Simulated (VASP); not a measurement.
Set up this calculation in VASP 6.6.1, as the native input.

```yaml
Task: single point
Functional: PBEsol
Potentials_or_basis: VASP PAW PBE potentials, release 64 (Cu_sv_GW)
Cutoff: 820 eV
k_mesh: 24 × 24 × 24
Occupations: gaussian, width 0.15 eV
Spin: no spin polarisation
Dipole_correction: no
Further_INCAR_settings: ALGO = Normal; EDIFF = 1e-06; NBANDS = 16
```

The structure of Cu lies in POSCAR:

```
Cu
1.0
   -1.4427933200      1.3345838210      1.3760814500
    1.4427933200     -1.3345838210      1.3760814500
    1.4427933200      1.3345838210     -1.3760814500
Cu
1
Direct
    0.0000000000      0.0000000000      0.0000000000
```

This cell differs from its parent crystal: strain -0.0750 x Voigt [0, 1, 0, 0, 0, 0].

These files were run (other wordings do the same):

INCAR

```
ALGO = Normal
EDIFF = 1E-6
ENCUT = 820
GGA = PS
GGA_COMPAT = False
ISIF = 2
ISMEAR = 0
LASPH = True
LCHARG = True
LELF = True
LREAL = False
LVHAR = True
LWAVE = False
NBANDS = 16
NELM = 120
PREC = Accurate
SIGMA = 0.15
```

KPOINTS

```
k-points
0
Gamma
  24 24 24
```

Potentials or basis: VASP PAW PBE potentials, release 64 (Cu_sv_GW).

Command:

```bash
$ cat potpaw_PBE.64/Cu_sv_GW/POTCAR > POTCAR
$ mpirun -np 1 vasp_std > vasp.out
```

Results of the run:

```json
{
  "Pressure": "12.7 GPa",
  "Band gap on the k mesh": "zero (an odd number of electrons rules out a gap without spin polarisation)"
}
```

Caveat: the cell differs from its parent crystal (strain -0.0750 x Voigt [0, 1, 0, 0, 0, 0]); the cell stands under pressure; the PAW data sets were made with another functional, which shifts forces and pressure a little.

Run time: 3 min on 1 thread of Intel(R) Xeon(R) 6975P-C (Granite Rapids), on a shared host, peak memory 0.83 GiB.
